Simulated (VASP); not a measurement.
Input of a VASP 6.6.1 run:

The input POSCAR:

```
Ir
1.0
    0.0000000000      1.9180427204      1.9180427204
    1.9180427204      0.0000000000      1.9180427204
    1.9180427204      1.9180427204      0.0000000000
Ir
1
Direct
    0.0000000000      0.0000000000      0.0000000000
```

INCAR.step1

```
ALGO = Normal
EDIFF = 1E-5
ENCUT = 550
GGA = PE
GGA_COMPAT = False
ISMEAR = 1
LASPH = True
LCHARG = False
LREAL = False
LWAVE = True
NBANDS = 10
NELM = 120
PREC = Accurate
SIGMA = 0.1
```

INCAR.step2

```
ALGO = Normal
EDIFF = 1E-6
ENCUT = 550
GGA_COMPAT = False
ISIF = 2
ISMEAR = 1
ISTART = 1
LASPH = True
LCHARG = False
LMIXTAU = True
LREAL = False
LWAVE = False
METAGGA = R2SCAN
NBANDS = 10
NELM = 120
PREC = Accurate
SIGMA = 0.1
```

KPOINTS

```
k-points
0
Gamma
  12 12 12
```

Potentials or basis: VASP PAW PBE potentials, release 64 (Ir).

Launch:

```console
$ cat potpaw_PBE.64/Ir/POTCAR > POTCAR
$ cp INCAR.step1 INCAR
$ mpirun -np 1 vasp_std > vasp.out
$ cp INCAR.step2 INCAR
$ mpirun -np 1 vasp_std > vasp.out
```

(1) Estimate the pressure.

(2) Predict the band gap on the k mesh.

Answers

(1) 4.6 GPa.

(2) zero (an odd number of electrons rules out a gap without spin polarisation).

Caveat: the cell stands under pressure; the PAW data sets were made with another functional, which shifts forces and pressure a little; spin-orbit coupling is left out, which moves the levels of the heavy elements.

The r2SCAN single point behind this needed 32 s on one MPI rank of Intel Xeon 8481C. The host was shared, so the time is rough.
